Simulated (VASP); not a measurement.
Crystal: NbAl2N3.

```
CELL_PARAMETERS angstrom
2.38491 -3.99607 0.00000
2.38491 3.99607 0.00000
0.00000 0.00000 3.74545
ATOMIC_POSITIONS crystal
Al 0.00000 0.50000 0.50000
Al 0.50000 0.00000 0.50000
Nb 0.50000 0.50000 0.00000
N 0.16013 0.83987 0.00000
N 0.83987 0.16013 0.00000
N 0.00000 0.00000 0.50000
```

The cell was generated, and may not be a known phase.

| Quantity | Value |
| --- | --- |
| Program | VASP 6.6.1 |
| Task | relaxation of cell and atoms |
| Functional | PBE |
| Potentials or basis | VASP PAW PBE potentials, release 64 (Al, Nb_sv, N) |
| Cutoff | 600 eV |
| k mesh | 3 × 3 × 3 |
| Occupations | gaussian, width 0.15 eV |
| Spin | no spin polarisation |

At the start: pressure -17.2 GPa; volume 11.90 Å³/atom.

Q: How do energy, volume and symmetry change on relaxing?

A: Over 26 steps the energy falls by 391.6 meV/atom and the volume is 11.37 Å³/atom (-4.4 %); space group Cmmm (No. 65, to 0.1 Å) before and after.

Step by step:
| step | energy change (eV) | largest force (eV/Å) | pressure (GPa) | volume (Å³) |
| --- | --- | --- | --- | --- |
| 1 | 0.0000 | 1.6934 | -17.21 | 71.39 |
| 2 | -0.9702 | 2.1378 | 10.41 | 58.94 |
| 3 | -0.9754 | 2.1297 | 7.99 | 59.62 |
| 4 | -1.6110 | 0.8123 | 16.26 | 58.27 |
| 5 | -1.6196 | 0.3974 | 18.79 | 58.05 |
| 6 | -2.0951 | 0.1786 | 1.93 | 65.04 |
| 7 | -2.1356 | 0.5204 | -0.79 | 66.94 |
| 8 | -2.1204 | 0.4053 | -5.30 | 70.82 |
| 9 | -2.1496 | 0.5411 | -2.69 | 68.37 |
| 10 | -2.1567 | 0.3510 | 1.33 | 68.28 |
| 11 | -2.1684 | 0.0577 | -0.54 | 68.32 |
| 12 | -2.1804 | 0.0207 | 0.11 | 68.02 |
| 13 | -2.2049 | 0.2348 | 2.04 | 67.09 |
| 14 | -2.2100 | 0.2340 | 1.76 | 67.14 |
| 15 | -2.2151 | 0.2220 | 1.17 | 67.27 |
| 16 | -2.2231 | 0.2421 | 0.76 | 67.45 |
| 17 | -2.2442 | 0.2529 | -0.45 | 67.99 |
| 18 | -2.2628 | 0.1668 | -2.73 | 69.06 |
| 19 | -2.2715 | 0.2153 | -2.61 | 69.08 |
| 20 | -2.2930 | 0.3618 | -2.16 | 69.12 |
| 21 | -2.3126 | 0.6601 | -1.01 | 69.17 |
| 22 | -2.3253 | 0.5367 | -0.96 | 69.03 |
| 23 | -2.3464 | 0.1870 | -0.75 | 68.61 |
| 24 | -2.3482 | 0.0732 | -0.66 | 68.45 |
| 25 | -2.3482 | 0.0593 | -0.65 | 68.43 |
| 26 | -2.3496 | 0.0203 | -0.43 | 68.25 |

Final structure:
```xyz
6
Lattice="2.3548 -3.3724 0.0000 2.3548 3.3724 0.0000 0.0000 0.0000 4.2969" Properties=species:S:1:pos:R:3 pbc="T T T"
Al    3.5323   -1.6862    2.1485
Al    1.1774   -1.6862    2.1485
Nb    2.3548    0.0000    0.0000
N     2.3548    1.9852    0.0000
N     2.3548   -1.9852    0.0000
N     2.3548   -3.3724    2.1485
```

Caveat: the k points lie up to 0.54 Å⁻¹ apart in the final cell.

The PBE cell relaxation behind this (6 atoms in its input) took 7.2 min on one MPI rank of Intel Xeon 8481C. The command was `mpirun -np 1 vasp_std > vasp.out`. The host was shared with other jobs, which can slow a run.
